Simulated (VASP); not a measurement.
Crystal: AlN.

```
Al N
1.0
     3.11000    0.00000    0.00000
    -1.55500    2.69334    0.00000
     0.00000    0.00000    4.98000
Al N
2 2
Direct
  0.33333 0.66667 0.00000
  0.66667 0.33333 0.50000
  0.33333 0.66667 0.37700
  0.66667 0.33333 0.87700
```

| Item | Value |
| --- | --- |
| Program | VASP 6.6.1 |
| Task | relaxation of cell and atoms |
| Functional | LDA |
| Potentials or basis | VASP PAW LDA potentials, release 64 (Al, N) |
| Cutoff | 600 eV |
| k mesh | 9 × 9 × 6 |
| Occupations | gaussian, width 0.02 eV |
| Spin | no spin polarisation |

At the start: pressure -3.7 GPa; volume 10.43 Å³/atom.

Question: Where does the relaxation end?

Answer: Over 7 steps the energy falls by 4.1 meV/atom and the volume is 10.24 Å³/atom (-1.8 %); space group P6_3mc (No. 186, to 0.1 Å) before and after.

Step by step:
| step | energy change (eV) | largest force (eV/Å) | pressure (GPa) | volume (Å³) |
| --- | --- | --- | --- | --- |
| 1 | 0.0000 | 0.3168 | -3.65 | 41.71 |
| 2 | -0.0020 | 0.2199 | 3.66 | 40.29 |
| 3 | -0.0155 | 0.0384 | -0.04 | 40.97 |
| 4 | -0.0163 | 0.0321 | 0.10 | 40.93 |
| 5 | -0.0165 | 0.0279 | 0.20 | 40.91 |
| 6 | -0.0165 | 0.0244 | -0.18 | 40.98 |
| 7 | -0.0166 | 0.0002 | 0.01 | 40.94 |

Final structure:
```yaml
crystal:
  lattice:
    - [3.09131, 0.00000, 0.00000]
    - [-1.54566, 2.67716, 0.00000]
    - [0.00000, 0.00000, 4.94730]
  atoms:
    - { symbol: Al, position: [0.33333, 0.66667, 0.99751] }
    - { symbol: Al, position: [0.66667, 0.33333, 0.49751] }
    - { symbol: N, position: [0.33333, 0.66667, 0.37949] }
    - { symbol: N, position: [0.66667, 0.33333, 0.87949] }
```

The LDA cell relaxation behind this (4 atoms in its input) needed 1.9 min on one MPI rank of Intel Xeon (Emerald Rapids). Launch command: `mpirun -np 1 vasp_std > vasp.out`. The host was shared, so the time is rough.
